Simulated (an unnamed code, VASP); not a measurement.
# One calculation of C, two programs

Contents of INCAR:

```
  ALGO = Normal
  EDIFF = 1E-6
  EDIFFG = -0.04
  ENCUT = 600
  GGA = PE
  IBRION = 2
  ISIF = 3
  ISMEAR = 0
  LASPH = True
  LCHARG = False
  LREAL = False
  LWAVE = False
  NELM = 60
  NSW = 90
  PREC = Accurate
  SIGMA = 0.1
```

KPOINTS

```
k-points
0
Gamma
  6 6 6
```

The input POSCAR:

```
C
1.0
    3.2084004900      0.0000000000      0.0000000000
   -1.6042002400      2.7785563300      0.0000000000
    0.0000000000      0.0000000000      2.8652681600
C
4
Direct
    0.5000000000      0.0000000000      0.2534999100
    0.0000000000      0.5000000000      0.2534999100
    0.5000000000      0.5000000000      0.2534999100
    0.0000000000      0.0000000000      0.5864691200
```

Input for the unnamed code:

```yaml
crystal:
  lattice:
    - [3.20840049, 0.0, 0.0]
    - [-1.60420024, 2.77855633, 0.0]
    - [0.0, 0.0, 2.86526816]
  atoms:
    - { symbol: C, position: [0.5, 0.0, 0.25349991] }
    - { symbol: C, position: [0.0, 0.5, 0.25349991] }
    - { symbol: C, position: [0.5, 0.5, 0.25349991] }
    - { symbol: C, position: [0.0, 0.0, 0.58646912] }
basis:
  ecutwfc: 420
kpoints:
  mp_grid: { grid: [6, 6, 6] }
hamiltonian:
  xc: pbe
scf:
  occupations: { method: gaussian, width: 0.1 }
  lower_state_search: "off"
output:
  forces: true
  stress: true
  eigenvalues: true
relax:
  adjacent_minimum: "off"
  f_tol: 0.04
  max_steps: 70
  cell: { stress_tol: 0.4 }
```

Alike in both runs: task relaxation of cell and atoms; functional PBE; k mesh 6 × 6 × 6; occupations gaussian, width 0.1 eV; no spin polarisation.

|  | VASP | unnamed code |
| --- | --- | --- |
| version | VASP 6.6.1 | unnamed code |
| potentials or method | VASP PAW PBE potentials, release 64 (C), cutoff 600 eV | scalar-relativistic, plane waves, PAW |
| valence electrons in the cell | 16 | 16 |

|  | VASP | unnamed code | unnamed code less VASP |
| --- | --- | --- | --- |
| gap on the k mesh at the Fermi level, each at its own relaxed structure (eV) | none | none | - |
| relaxed volume (Å³/atom) | 7.88 | 7.69 | -0.187 |
| relaxed length of the cell vector where the two differ most in proportion (Å) | 3.479 | 3.373 | -0.1063 |

A gap of «none» marks a metal or a gap that the smearing closes.

The k mesh is coarse, so the values compare programs but aren't converged. Noted on VASP's run: the volume moved by over 15 %.

How long it took:

- unnamed code: 15 s of wall time on 1 thread of an Arm Neoverse V2, started by `dft run input.yaml --threads 1 --pin off --max-ram 2560MiB --backend cpu --events-out ev --progress --plain --runs-dir out`.

Each time is that of a single run on a host shared with other jobs, which can slow it. The unnamed code's time covers its whole relaxation, of 14 steps. The unnamed code was a development build. These times show the scale of the cost.
